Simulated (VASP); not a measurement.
WS2, 3 atoms in the cell. It takes space group R3m (No. 160, trigonal). Conventional cell: a = 2.942 Å, b = 2.942 Å, c = 17.105 Å, α = 90.00°, β = 90.00°, γ = 120.00°. Within 2.9 Å of W (site symmetry 3m) lie 6 S at 2.19 to 2.29 Å. Within 3.0 Å of S (site symmetry 3m) lie 3 W at 2.29 Å and 7 S at 2.93 to 2.94 Å. S (site symmetry 3m) has 3 W at 2.19 Å within 2.9 Å. 

* Program: VASP 6.6.1
* Task: single point
* Functional: PBE
* Potentials or basis: VASP PAW PBE potentials, release 64 (W_sv, S)
* Cutoff: 500 eV
* k mesh: 2 × 2 × 2
* Occupations: gaussian, width 0.01 eV
* Spin: no spin polarisation
* Dipole correction: no
* Further INCAR settings: ALGO = Normal; EDIFF = 1e-06; NBANDS = 20

Potentials or basis: VASP PAW PBE potentials, release 64 (W_sv, S).

Launch:

```console
$ cat potpaw_PBE.64/W_sv/POTCAR potpaw_PBE.64/S/POTCAR > POTCAR
$ mpirun -np 1 vasp_std > vasp.out
```

Hardware: 1 thread of Intel(R) Xeon(R) 6975P-C (Granite Rapids), with other jobs on the host.

Problem. Estimate the wall time of this run.

Solution. It took 9.7 s on 1 thread of Intel(R) Xeon(R) 6975P-C (Granite Rapids), with other jobs on the host, peak memory 0.31 GiB. Counts: scf iterations 14, k points 4.
